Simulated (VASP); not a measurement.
Here is a VASP 6.6.1 calculation.

Contents of INCAR:

```
SYSTEM = TiC
  PREC = Accurate
  ENCUT = 520
  EDIFF = 1E-7
  ISMEAR = 0
  SIGMA = 0.05
  LREAL = .FALSE.
  LASPH = .TRUE.
  NELM = 60
  ALGO = Normal
  ISIF = 2
  LWAVE = .FALSE.
  LCHARG = .FALSE.
  GGA = PE
  NBANDS = 69
```

File KPOINTS:

```
Automatic mesh
0
G
  1 1 18
  0 0 0
```

POSCAR

```
TiC
1.0
   16.7000000000      0.0000000000      0.0000000000
    0.0000000000     13.6000000000      0.0000000000
    0.0000000000      0.0000000000      3.1609068352
Ti C
7 7
Direct
    0.5415299318      0.5000000000      0.0000000000
    0.4478518680      0.6535292945      0.5000000000
    0.4478518680      0.3464707055      0.5000000000
    0.6243964320      0.6522329023      0.5000000000
    0.6243964320      0.3477670977      0.5000000000
    0.3677603806      0.5000000000      0.0000000000
    0.7118854364      0.5000000000      0.0000000000
    0.2931413704      0.5000000000      0.5000000000
    0.6350771134      0.5000000000      0.5000000000
    0.3747149930      0.6509750847      0.0000000000
    0.3747149930      0.3490249153      0.0000000000
    0.5500175178      0.6649609146      0.0000000000
    0.5500175178      0.3350390854      0.0000000000
    0.4566441458      0.5000000000      0.5000000000
```

Potentials or basis: VASP PAW PBE potentials, release 64 (Ti_sv, C).

Command:

```sh
$ cat potpaw_PBE.64/Ti_sv/POTCAR potpaw_PBE.64/C/POTCAR > POTCAR
$ mpirun -np 1 vasp_std > vasp.out
```

Task: What does it give for the largest force?

Result: 0.025 eV/Å.

Task: What does it give for the band gap on the k mesh?

Result: Zero (bands 56 and 57 overlap by 0.11 eV).

Forces in eV/Å, atoms in the order of the input:
```
Ti   0.013  0.000  0.000
Ti   0.018  0.004  0.000
Ti   0.018 -0.004  0.000
Ti   0.020 -0.001  0.000
Ti   0.020  0.001  0.000
Ti  -0.002  0.000  0.000
Ti   0.012  0.000  0.000
C   -0.004  0.000  0.000
C   -0.009  0.000  0.000
C   -0.025  0.003  0.000
C   -0.025 -0.003  0.000
C   -0.012  0.006  0.000
C   -0.012 -0.006  0.000
C   -0.011  0.000  0.000
```

Time and hardware: the PBE single point behind this (14 atoms in its input) took 18 min of wall time on one MPI rank of Intel Xeon 6975P-C (Granite Rapids). The host was shared with other jobs, which can slow a run.
